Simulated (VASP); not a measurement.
# Si8BO16 (a cell with a defect) in VASP: notebook

Si8BO16 (a cell with a defect) is run at these levels: PBE; tasks: single point.

All numbers are computed with VASP 6.6.1; they aren't measurements. Logs are shortened: lines on timing, memory, paths and dates and some standing lists are left out, and cuts for length are marked.

## (1) The cell of the first run

The cell holds a defect, 25 atoms: a = 7.649 Å, b = 7.655 Å, c = 7.530 Å, α = 101.23°, β = 75.83°, γ = 75.53°.

## (2) Single point, PBE, collinear spin

Input file INCAR:

```
SYSTEM = Si8BO16
ALGO = Normal ; EDIFF = 1E-6
ENCUT = 520 ; GGA = PE
GGA_COMPAT = .False. ; ISIF = 2
ISMEAR = -1 ; ISPIN = 2
LASPH = .True. ; LCHARG = .False.
LORBIT = 11 ; LREAL = .False.
LWAVE = .False. ; MAGMOM = 0 0 0 0 0 0 0 0 0 0 0 0 0 0 0 0 0 0 0 0 0 0 0 0 1
NBANDS = 88 ; NELM = 200
PREC = Accurate ; SIGMA = 0.02
```

Input file KPOINTS:

```
k-points
0
Gamma
  1 1 1
  0 0 0
```

Input file POSCAR:

```
Si8BO16
1.0
   -3.0730090000      3.5375600000      6.0459070000
    3.3790160000     -3.2603180000      6.0459070000
    3.2383750000      6.7978770000      0.0000000000
Si O B
8 16 1
Direct
    0.3501284787      0.4430692995      0.1121888954
    0.3455106367      0.0785117639      0.0248472736
    0.6983050271      0.1950100703      0.0544580184
    0.9544570308      0.2231330314      0.3072482225
    0.8464776687      1.0299488129      0.5965090442
    0.7639823086      0.6132800278      0.5137272502
    0.1138079317      0.6649503257      0.5491195456
    0.3643082181      0.6863529978      0.8171767234
    0.3188743409      0.6155594835     -0.0051512331
    0.5159310324      0.0924474954      0.1161938132
    0.5684475459      0.4041774051      0.1061404272
    0.8027866365      0.1710788232      0.2098251370
    0.1713527249      0.0791969445      0.2142928856
    0.8954982290      0.4521076802      0.3074983694
    0.2773100546      0.2797279547      0.0029863925
    0.2185763609      0.5074354683      0.3396316232
    0.8877972572      0.1990537315      0.5291861560
   -0.0888867218      0.6209160765      0.6421013461
    0.0492702514      0.8578393022      0.5067217967
    0.2072243500      0.6390837391      0.7199376579
    0.5982314874      0.5757693697      0.6699461404
    0.3339199448      0.9116169118      0.8705510834
    0.6551810571      1.0029655205      0.5797169086
    0.7845946176      0.0811646473      0.8331677706
    0.6294191375     -0.1533119132      0.4637986898
```

Potentials or basis: VASP PAW PBE potentials, release 64 (Si, O, B).

Run with:

```sh
cat potpaw_PBE.64/Si/POTCAR potpaw_PBE.64/O/POTCAR potpaw_PBE.64/B/POTCAR > POTCAR
mpirun -np 1 vasp_gam > vasp.out
```

OUTCAR:

```text
SYSTEM = Si8BO16
   EDIFF = 1E-6
   ENCUT = 520
   GGA = PE
   ISIF = 2
   ISMEAR = -1
   ISPIN = 2
   LASPH = .True.
   LORBIT = 11
   LREAL = .False.
   NELM = 200
   PREC = Accurate

 ion  position               nearest neighbor table
   1  0.350  0.443  0.112-  11 1.61  15 1.65  16 1.66   9 1.73   3 2.73   2 2.75
   2  0.346  0.079  0.025-  15 1.55  22 1.59  10 1.63  13 1.69   1 2.75   4 3.00   8 3.05   3 3.09

   3  0.698  0.195  0.054-  11 1.57  12 1.58  24 1.61  10 1.78   1 2.73   4 3.06   2 3.09
   4  0.954  0.223  0.307-  12 1.61  13 1.64  17 1.68  14 1.70   6 2.89   5 2.93   2 3.00   3 3.06

   5  0.846  0.030  0.597-  17 1.55  23 1.56  19 1.65  24 1.67   7 2.92   4 2.93
   6  0.764  0.613  0.514-  21 1.63  18 1.66  14 1.68  25 1.98   7 2.87   4 2.89
   7  0.114  0.665  0.549-  19 1.56  20 1.64  16 1.66  18 1.68   6 2.87   5 2.92   8 3.11
   8  0.364  0.686  0.817-   9 1.53  20 1.63  22 1.64  21 1.75   2 3.05   7 3.11
   9  0.319  0.616  0.995-   8 1.53   1 1.73
  10  0.516  0.092  0.116-   2 1.63   3 1.78
  11  0.568  0.404  0.106-   3 1.57   1 1.61
  12  0.803  0.171  0.210-   3 1.58   4 1.61
  13  0.171  0.079  0.214-   4 1.64   2 1.69
  14  0.895  0.452  0.307-   6 1.68   4 1.70
[... 9 lines left out ...]
  24  0.785  0.081  0.833-   3 1.61   5 1.67
  25  0.629  0.847  0.464-  23 1.42   6 1.98

  LATTYP: Found a triclinic cell.
 ALAT       =     7.6550907272
 B/A-ratio  =     1.5331328473
 C/A-ratio  =     0.9992342897
 COS(alpha) =     0.0060077031
 COS(beta)  =     0.2499451556
 COS(gamma) =     0.7771528145

  Lattice vectors:

 A1 = (  -3.3790160000,   3.2603180000,  -6.0459070000)
 A2 = (  -0.1406410000,  10.0581950000,  -6.0459070000)
 A3 = (   3.0730090000,  -3.5375600000,  -6.0459070000)

Analysis of symmetry for initial positions (statically):
=====================================================================
 Subroutine PRICEL returns:
 Original cell was already a primitive cell.

 Routine SETGRP: Setting up the symmetry group for a
 triclinic supercell.

 Subroutine GETGRP returns: Found  1 space group operations
 (whereof  1 operations were pure point group operations)
 out of a pool of  2 trial point group operations.

The static configuration has the point symmetry C_1 .

Analysis of symmetry for dynamics (positions and initial velocities):
=====================================================================
 Subroutine PRICEL returns:
 Original cell was already a primitive cell.

[... 182 lines left out ...]

 Free energy of the ion-electron system (eV)
  ---------------------------------------------------
  ext. energy  EPLUGINS =         0.00000000
  ---------------------------------------------------
  free energy    TOTEN  =      -187.85267092 eV

  energy without entropy =     -187.85267092  energy(sigma->0) =     -187.85267092

 E-fermi :   2.4839     XC(G=0):  -7.8584

 val. band max:        2.0165818440   @ k =   0.0000   0.0000   0.0000
 cond. band min:       3.7138601448   @ k =   0.0000   0.0000   0.0000
 fundamental gap:      1.6972783007
 Fermi energy:         2.4838711884

 spin component 1

 k-point     1 :       0.0000    0.0000    0.0000
  band No.  band energies     occupation
      1     -20.4103      1.00000
      2     -20.0644      1.00000
      3     -19.6385      1.00000
      4     -19.4457      1.00000
      5     -19.3433      1.00000
      6     -19.1464      1.00000
[... 69 lines left out ...]
     76       8.1529      0.00000
     77       8.2024      0.00000
 Fermi energy:         2.4838711884

 spin component 2

 k-point     1 :       0.0000    0.0000    0.0000
  band No.  band energies     occupation
      1     -20.3954      1.00000
      2     -20.0315      1.00000
      3     -19.6361      1.00000
      4     -19.4167      1.00000
      5     -19.3401      1.00000
      6     -19.1424      1.00000
[... 69 lines left out ...]
     76       8.1873      0.00000
     77       8.2233      0.00000
 [bands above 77 left out]

------------------------ aborting loop because EDIFF is reached ----------------------------------------

  FORCE on cell =-STRESS in cart. coord.  units (eV):
  Direction    XX          YY          ZZ          XY          YZ          ZX
  --------------------------------------------------------------------------------------
  -------------------------------------------------------------------------------------
  Total        1.2127787      9.9875936     12.9770126     -9.5141499     -2.1377743      6.0553026
  in kB        4.8788296     40.1786141     52.2046054    -38.2740204     -8.5999505     24.3595882
  external PRESSURE =      32.4206831 kB  Pullay stress =       0.0000000 kB

 VOLUME and BASIS-vectors are now :
 -----------------------------------------------------------------------------
  energy-cutoff  :      520.00
  volume of cell :      398.27
      direct lattice vectors                 reciprocal lattice vectors
    -3.073009000  3.537560000  6.045907000    -0.103194909  0.049160027  0.084184982
     3.379016000 -3.260318000  6.045907000     0.103194909 -0.049160027  0.081216173
     3.238375000  6.797877000  0.000000000     0.103194925  0.097944717 -0.004857233

 POSITION                                       TOTAL-FORCE (eV/Angst)
 -----------------------------------------------------------------------------------
      0.78450      0.55670      4.79560         2.702628     -2.166707      0.485068
     -0.71600      1.13520      2.56360         1.157249      4.058192     -1.565675
     -1.31060      2.20470      5.40090        -1.007019      0.638952     -4.554407
     -1.18410      4.73760      7.11960         0.628771      0.908135      1.026697
     -0.56832      6.95182      5.29879         0.547000      4.096806      1.790373
      1.38820      4.19540      8.32680        -0.795886      0.739736     -0.211110
[... 17 lines left out ...]
      0.56130      8.17470      5.23430        -0.613291      0.303631      1.606030
      2.42872      2.61898      8.92441         1.562273      0.634476      1.611998
 -----------------------------------------------------------------------------------
    total drift:                                0.001762      0.000216      0.000035

  FREE ENERGIE OF THE ION-ELECTRON SYSTEM (eV)
  ---------------------------------------------------
  free  energy   TOTEN  =      -187.8526709204 eV

  energy  without entropy=     -187.8526709203  energy(sigma->0) =     -187.85267092

 total charge

# of ion       s       p       d       tot
------------------------------------------
    1        0.629   0.926   0.000   1.555
    2        0.663   1.028   0.000   1.691
    3        0.647   0.996   0.000   1.643
    4        0.641   0.950   0.000   1.592
    5        0.666   1.039   0.000   1.705
    6        0.690   0.966   0.000   1.656
[... 17 lines left out ...]
   24        1.545   3.686   0.000   5.230
   25        0.746   0.998   0.000   1.745
--------------------------------------------------
tot         30.865  67.479   0.000  98.344

 magnetization (x)

# of ion       s       p       d       tot
------------------------------------------
    1       -0.000   0.000   0.000  -0.000
    2        0.000  -0.000   0.000   0.000
    3        0.001   0.000   0.000   0.001
    4        0.000   0.000   0.000   0.000
    5        0.004   0.005   0.000   0.009
    6        0.026   0.037   0.000   0.063
[... 17 lines left out ...]
   24        0.001   0.001   0.000   0.001
   25        0.094   0.283   0.000   0.376
--------------------------------------------------
tot          0.131   0.402   0.000   0.533
```

OSZICAR:

```text
N       E                     dE             d eps       ncg     rms          rms(c)
DAV:   1     0.120020258955E+04    0.12002E+04   -0.75331E+04   360   0.142E+03
DAV:   2    -0.102328847898E+03   -0.13025E+04   -0.12463E+04   472   0.344E+02
DAV:   3    -0.211370211949E+03   -0.10904E+03   -0.10834E+03   416   0.109E+02
DAV:   4    -0.213472908150E+03   -0.21027E+01   -0.20953E+01   440   0.164E+01
DAV:   5    -0.213515386738E+03   -0.42479E-01   -0.42425E-01   432   0.229E+00    0.404E+01
DAV:   6    -0.187670704718E+03    0.25845E+02   -0.10317E+02   408   0.333E+01    0.193E+01
DAV:   7    -0.187864736477E+03   -0.19403E+00   -0.36888E+00   392   0.617E+00    0.732E+00
DAV:   8    -0.187827609619E+03    0.37127E-01   -0.39663E-01   424   0.252E+00    0.294E+00
DAV:   9    -0.187848831852E+03   -0.21222E-01   -0.13187E-01   400   0.154E+00    0.873E-01
DAV:  10    -0.187849910625E+03   -0.10788E-02   -0.13136E-02   392   0.509E-01    0.409E-01
DAV:  11    -0.187851892156E+03   -0.19815E-02   -0.29217E-03   408   0.264E-01    0.206E-01
DAV:  12    -0.187852718159E+03   -0.82600E-03   -0.11588E-03   384   0.153E-01    0.656E-02
DAV:  13    -0.187852740982E+03   -0.22823E-04   -0.22722E-04   408   0.738E-02    0.336E-02
DAV:  14    -0.187852706460E+03    0.34522E-04   -0.71206E-05   416   0.360E-02    0.219E-02
DAV:  15    -0.187852678943E+03    0.27516E-04   -0.20554E-05   384   0.193E-02    0.119E-02
DAV:  16    -0.187852672572E+03    0.63717E-05   -0.56370E-06   392   0.979E-03    0.585E-03
DAV:  17    -0.187852671214E+03    0.13572E-05   -0.87179E-07   264   0.478E-03    0.296E-03
DAV:  18    -0.187852670920E+03    0.29407E-06   -0.55020E-07   280   0.306E-03
   1 F= -.18785267E+03 E0= -.18785267E+03  d E =-.347319E-10  mag=     1.0000
```

Wall time 2.6 min (1 thread of Intel Xeon 8481C, shared host); peak memory 0.61 GiB.

What came out:

* Free energy: -187.8527 eV
* Pressure: 3.2 GPa
* Largest force: 5.365 eV/Å
* Net moment: 1.00 μB per cell
* Site moments: Si -0.00, +0.00, +0.01, +0.06 (each value once); O +0.00, -0.00, +0.02, +0.04 (each value once); B +0.38 μB
* Valence electrons inside the program's atomic spheres: Si 1.55, 1.69, 1.64, 1.59, 1.71, 1.66, 1.62 (each value once); O 5.25, 5.16, 5.27, 5.28, 5.18, 5.15, 5.26, 5.19, 5.17, 5.21, 5.22, 5.23 (each value once); B 1.75

Forces on the atoms (eV/Å):
```
Si   2.703 -2.167  0.485
Si   1.157  4.058 -1.566
Si  -1.007  0.639 -4.554
Si   0.629  0.908  1.027
Si   0.547  4.097  1.790
Si  -0.796  0.740 -0.211
Si  -1.282  2.178 -3.571
Si  -2.922 -1.847  1.614
O    0.709  4.817 -2.078
O   -1.487  0.320  0.903
O    0.738 -1.061  1.469
O   -1.330  0.077 -0.689
O    0.912 -0.864  0.099
O    0.155  1.454 -1.073
O    1.240 -3.039  2.399
O   -0.720 -0.182  1.300
O   -0.204 -2.585  2.178
O   -0.599 -0.729  1.067
O    1.661 -1.942  1.491
O   -0.627 -1.336  1.066
O    2.370 -0.679 -2.139
O   -1.563 -0.683 -0.030
O   -1.232 -3.112 -4.194
O   -0.613  0.304  1.606
B    1.562  0.634  1.612
```

Stress tensor (GPa, compression positive):
```
 0.49 -3.83  2.44
-3.83  4.02 -0.86
 2.44 -0.86  5.22
```

Caveat: the k points lie up to 0.89 Å⁻¹ apart, too coarse for converged energies, forces and pressures; the atoms stand as in a frame of molecular dynamics.

## (3) Single point, PBE, collinear spin

Input file INCAR:

```
ALGO = Normal ; EDIFF = 1E-6
ENCUT = 520 ; GGA = PE
GGA_COMPAT = False ; ISIF = 2
ISMEAR = -1 ; ISPIN = 2
LASPH = True ; LCHARG = False
LORBIT = 11 ; LREAL = False
LWAVE = False ; MAGMOM = 0 0 0 0 0 0 0 0 0 0 0 0 0 0 0 0 0 0 0 0 0 0 0 0 1
NBANDS = 88 ; NELM = 200
PREC = Accurate ; SIGMA = 0.02
```

Input file KPOINTS:

```
k-points
0
Gamma
  1 1 1
```

Input file POSCAR:

```
Si8BO16
1.0
   -3.0730090000      3.5375600000      6.0459070000
    3.3790160000     -3.2603180000      6.0459070000
    3.2383750000      6.7978770000      0.0000000000
Si O B
8 16 1
Direct
    0.3621684156      0.4703979701      0.1002756825
    0.3371040975      0.0974307391      0.0255677887
    0.6936202351      0.1637548404      0.0581602691
    0.9318763443      0.2310920296      0.3147396084
    0.8778289140      1.0506707001      0.6224964378
    0.7594845789      0.6177902859      0.5341545914
    0.1278541512      0.6632679651      0.5356533702
    0.3783047208      0.6997481663      0.8104173982
    0.3242853276      0.6492111197      0.0137291338
    0.5389581387      0.0481247096      0.0743420896
    0.5848280052      0.3857002058      0.0885818633
    0.8059805372      0.1281202483      0.2111094415
    0.1556003097      0.1255442301      0.2050666345
    0.8509621933      0.4535397286      0.3301057918
    0.3071053374      0.3007341195     -0.0236989733
    0.2421536949      0.5241065789      0.3239646699
    0.9016802455      0.2220488816      0.5343899445
   -0.0645684488      0.6155411287      0.6249611932
    0.0682011523      0.8745500166      0.5089774704
    0.2450775866      0.6479063666      0.6859472246
    0.5968896433      0.5749657130      0.6924402366
    0.3505831537      0.9251336684      0.8510199384
    0.6817365565      1.0198562735      0.5791310922
    0.8502688903      0.0887623088      0.8472059066
    0.6335276194     -0.1286399942      0.5098161961
```

Potentials or basis: VASP PAW PBE potentials, release 64 (Si, O, B).

Run with:

```sh
cat potpaw_PBE.64/Si/POTCAR potpaw_PBE.64/O/POTCAR potpaw_PBE.64/B/POTCAR > POTCAR
mpirun -np 1 vasp_gam > vasp.out
```

Run time: 3.1 min. Hardware: 1 thread of Intel Xeon 8481C, shared host; peak memory 0.62 GiB.

Results (log left out):

```yaml
Free_energy: -191.8150 eV
Pressure: 2.1 GPa
Largest_force: 0.094 eV/Å
Net_moment: 1.00 μB per cell
Site_moments: Si +0.00, -0.00, +0.02, +0.06 (each value once); O +0.00, -0.00, +0.02, +0.01, +0.04 (each value once); B +0.35 μB
Valence_electrons_inside_the_program's_atomic_spheres: Si 1.62, 1.64, 1.65, 1.66 (each value once); O 5.23, 5.21, 5.24, 5.20, 5.22, 5.26 (each value once); B 1.88
```

Forces on the atoms (eV/Å):
```
Si   0.054 -0.023  0.010
Si  -0.025 -0.007 -0.041
Si  -0.035  0.049  0.003
Si  -0.001  0.025  0.004
Si   0.050 -0.021  0.001
Si   0.044 -0.027  0.018
Si  -0.039  0.058 -0.008
Si   0.010 -0.001 -0.023
O   -0.004 -0.001  0.003
O    0.000  0.007  0.007
O   -0.012  0.002  0.008
O    0.005  0.001  0.015
O    0.002 -0.017  0.004
O   -0.010 -0.030  0.010
O    0.005 -0.012  0.005
O    0.007 -0.006  0.009
O   -0.006 -0.003  0.014
O   -0.001  0.010 -0.001
O   -0.004 -0.001  0.001
O   -0.013 -0.023  0.022
O   -0.011 -0.014 -0.012
O    0.008  0.003 -0.011
O   -0.007  0.026  0.061
O    0.007  0.001 -0.010
B   -0.022  0.005 -0.092
```

Stress tensor (GPa, compression positive):
```
 2.20 -0.45  0.05
-0.45  0.93 -0.66
 0.05 -0.66  3.19
```

Levels at points of the mesh, in eV from the Fermi level:
Spin up:
| k point | band 63 | band 64 | band 65 | band 66 | band 67 | band 68 | band 69 | band 70 |
| --- | --- | --- | --- | --- | --- | --- | --- | --- |
| (0.00, 0.00, 0.00) | -4.37 | -4.25 | -4.19 | -0.50 | 1.17 | 1.86 | 3.78 | 4.07 |
Spin down:
```csv
k point,band 63,band 64,band 65,band 66,band 67,band 68
"(0.00, 0.00, 0.00)",-4.36,-4.19,-3.96,1.31,1.61,1.98
```

Caveat: the k points lie up to 0.89 Å⁻¹ apart, too coarse for converged energies, forces and pressures.

(Part 1 of 2 ends here.)
